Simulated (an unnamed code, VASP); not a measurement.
**Two plane-wave programs on TiO2**

```
Ti O
1.0
     2.97700    0.00000    0.00000
    -1.48850    2.57816    0.00000
     0.00000    0.00000   32.00000
Ti O
1 2
Direct
  0.00000 0.00000 0.50000
  0.33333 0.66667 0.52963
  0.66667 0.33333 0.47037
```

Alike in both runs: task single point; functional PBE; dispersion D3(BJ); k mesh 9 × 9 × 1; occupations gaussian, width 0.02 eV; no spin polarisation.

|  | VASP | unnamed code |
| --- | --- | --- |
| version | VASP 6.6.1 | unnamed code |
| potentials or method | VASP PAW PBE potentials, release 64 (Ti_sv, O), cutoff 520 eV | scalar-relativistic, plane waves, PAW |
| valence electrons in the cell | 24 | 24 |

|  | VASP | unnamed code | unnamed code less VASP |
| --- | --- | --- | --- |
| gap on the k mesh at the Fermi level (eV) | 2.77 | 2.80 | +0.026 |
| least direct gap on the mesh (eV) | 2.93 | 2.94 | +0.017 |
| rms of the force components (eV/Å) | 0.229 | 0.201 | -0.0280 |

Atom by atom the forces differ by 0.028 eV/Å (rms over components).

How long it took:

|  | VASP | unnamed code |
| --- | --- | --- |
| wall time | not given | 2.5 s |
| run on | 1 core | 1 thread |
| processor | Intel Xeon 6975P-C (Granite Rapids) | Intel Xeon 6975P-C (Granite Rapids) |
| launch command | `mpirun -np 1 vasp_std > vasp.out` | `dft run input.yaml --threads 1 --pin off --max-ram 3072MiB --backend cpu --events-out ev --progress --plain --runs-dir out` |

Each run was timed once on a host shared with other jobs, which can slow it. A time includes anything else that the run computed. The unnamed code was a development build.
